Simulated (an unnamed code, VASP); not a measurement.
**ScGaN: VASP beside the unnamed code**

```
CELL_PARAMETERS angstrom
3.51142 0.00000 0.00000
0.00000 3.51142 0.00000
0.00000 0.00000 3.58362
ATOMIC_POSITIONS crystal
Sc 0.00000 0.00000 0.00000
Ga 0.50000 0.50000 0.50000
N 0.50000 0.50000 0.00000
```

Change from the starting cell: species swapped into the HoCoC type (P4/mmm, No. 123).

Alike in both runs: task relaxation of cell and atoms; functional PBE; k mesh 14 × 14 × 14; occupations gaussian, width 0.1 eV; no spin polarisation.

|  | VASP | unnamed code |
| --- | --- | --- |
| version | VASP 6.6.1 | unnamed code |
| potentials or method | VASP PAW PBE potentials, release 64 (Sc_sv, Ga_d, N) | scalar-relativistic, plane waves, PAW |
| plane-wave cutoff (eV) | 600 | 420 |
| valence electrons in the cell | 29 | 29 |

```csv
,VASP,unnamed code,unnamed code less VASP
"gap on the k mesh at the Fermi level, each at its own relaxed structure (eV)",none,none,-
relaxed volume (Å³/atom),14.34,14.38,+0.034
relaxed length of the cell vector where the two differ most in proportion (Å),4.433,4.472,+0.0396
```

A gap of «none» marks a metal or a gap that the smearing closes.

Time and hardware:

- unnamed code: 7.4 min of wall time on 1 thread of an AMD EPYC (Zen 3), started by `dft run input.yaml --threads 1 --pin off --max-ram 2560MiB --backend cpu --events-out ev --progress --plain --runs-dir out`.

Each time is that of a single run on a shared host, so it is rough. The unnamed code's time covers its whole relaxation, of 16 steps. The unnamed code was a development build. These times show the scale of the cost.
